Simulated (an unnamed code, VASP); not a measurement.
**Sn in VASP and in the unnamed code**

```
Sn
1.0
    -1.72654    1.77555   -2.33834
    -1.72654   -1.77555    2.33834
    -1.43878   10.35736    5.06641
Sn
4
Direct
  0.70833 0.56250 0.87500
  0.20833 0.68750 0.12500
  0.37500 0.31250 0.37500
  0.54167 0.93750 0.62500
```

Alike in both runs: task single point; functional PBEsol; k mesh 16 × 16 × 4; occupations gaussian, width 0.15 eV; no spin polarisation.

```csv
,VASP,unnamed code
version,VASP 6.6.1,unnamed code
potentials or method,"VASP PAW PBE potentials, release 64 (Sn_d)","scalar-relativistic, plane waves, PAW"
plane-wave cutoff (eV),520,420
valence electrons in the cell,56,56
```

```csv
,VASP,unnamed code,unnamed code less VASP
gap on the k mesh at the Fermi level (eV),none,none,-
pressure (GPa),-3.6,-3.6,+0.07
"traceless stress, the component that is largest in VASP (GPa)",0.42,0.42,-0.001
rms of the force components (eV/Å),0.071,0.071,-0.0003
```

VASP's potentials were made for PBE, not for PBEsol. Atom by atom the forces differ by 0.000 eV/Å (rms over components). A gap of «none» marks a metal or a gap that the smearing closes.

How long it took:

- unnamed code: 23 s of wall time on 2 threads of an Intel Xeon 6975P-C (Granite Rapids), started by `dft run input.yaml --threads 2 --pin off --max-ram 5120MiB --backend cpu --events-out ev --progress --plain --runs-dir out`.

Each time is that of a single run on a host shared with other jobs, which can slow it. A time includes anything else that the run computed. The unnamed code was a development build. These times show the scale of the cost.
